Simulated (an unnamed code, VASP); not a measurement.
**CaSe in VASP and in the unnamed code**

POSCAR

```
CaSe
1.0
    3.6347849122      0.0000000000      0.0000000000
    0.0000000000      3.6347849122      0.0000000000
    0.0000000000      0.0000000000      3.6347849122
Ca Se
1 1
Direct
    0.0000000000      0.0000000000      0.0000000000
    0.5000000000      0.5000000000      0.5000000000
```

File INCAR.step1:

```
SYSTEM = CaSe
PREC     = Accurate       ! precision mode
ENCUT    = 520            ! plane-wave cutoff, eV
EDIFF    = 1E-5           ! SCF threshold, eV
ISMEAR   = 1              ! smearing method
SIGMA    = 0.5            ! smearing width, eV
LREAL    = .False.        ! projectors in reciprocal space
LASPH    = .True.         ! aspherical terms in the spheres
NELM     = 100            ! most SCF steps
ALGO     = Normal         ! electronic algorithm
ISIF     = 2              ! what is computed and relaxed
LWAVE    = .True.         ! write WAVECAR
LCHARG   = .False.        ! write CHGCAR
GGA      = PE             ! functional
NBANDS   = 15             ! bands
```

INCAR.step2

```
SYSTEM = CaSe
PREC     = Accurate       ! precision mode
ENCUT    = 520            ! plane-wave cutoff, eV
EDIFF    = 1E-7           ! SCF threshold, eV
ISMEAR   = 1              ! smearing method
SIGMA    = 0.5            ! smearing width, eV
LREAL    = .False.        ! projectors in reciprocal space
LASPH    = .True.         ! aspherical terms in the spheres
NELM     = 100            ! most SCF steps
ALGO     = Normal         ! electronic algorithm
ISIF     = 2              ! what is computed and relaxed
LWAVE    = .False.        ! write WAVECAR
LCHARG   = .False.        ! write CHGCAR
GGA      = PE             ! functional
LHFCALC  = .True.         ! exact exchange
HFSCREEN = 0.2079         ! screening, 1/A
PRECFOCK = Normal       
ISTART   = 1            
NBANDS   = 15             ! bands
```

The input KPOINTS:

```
Automatic mesh
0
Gamma
  4 4 4
  0 0 0
```

Input for the unnamed code:

```yaml
crystal:
  lattice:
    - [3.6347849122, 0.0, 0.0]
    - [0.0, 3.6347849122, 0.0]
    - [0.0, 0.0, 3.6347849122]
  atoms:
    - { symbol: Ca, position: [0.0, 0.0, 0.0] }
    - { symbol: Se, position: [0.5, 0.5, 0.5] }
kpoints:
  mp_grid: { grid: [4, 4, 4] }
hamiltonian:
  xc: hse06
scf:
  occupations: { method: methfessel_paxton, width: 0.5 }
  n_extra_bands: 4
output:
  forces: true
  stress: true
  eigenvalues: true
```

Alike in both runs: task single point; functional HSE06; k mesh 4 × 4 × 4; occupations methfessel-paxton of order 1, width 0.5 eV; no spin polarisation.

|  | VASP | unnamed code |
| --- | --- | --- |
| version | VASP 6.6.1 | unnamed code |
| potentials or method | VASP PAW PBE potentials, release 64 (Ca_sv, Se) | plane waves |
| plane-wave cutoff (eV) | 520 | 420 |
| valence electrons in the cell | 16 | 26 |

|  | VASP | unnamed code | unnamed code less VASP |
| --- | --- | --- | --- |
| pressure (GPa) | 0.4 | 0.4 | -0.01 |

The functional is the same, so the differences come from potentials, cutoffs and numerics. VASP's potentials hold 16 valence electrons a cell and the unnamed code's 26, so a difference there can come from the potentials and not from the codes. The unnamed code's warnings: stress exchange threshold loose, stress scf threshold loose.

The k mesh is coarse, so the values compare programs but aren't converged.

Run times:

|  | VASP | unnamed code |
| --- | --- | --- |
| wall time | not given | 15 s |
| run on | 1 core | 4 threads |
| processor | Intel Xeon Platinum 8375C (Ice Lake) | not recorded |
| launch command | `mpirun -np 1 vasp_std > vasp.out` | `dft run input.yaml --threads 4 --pin off --max-ram 3686MiB --backend cpu --events-out ev --progress --plain --runs-dir out` |

Each run was timed once on a shared host, so it is rough. A time includes anything else that the run computed. The unnamed code was a development build. These times show the scale of the cost.
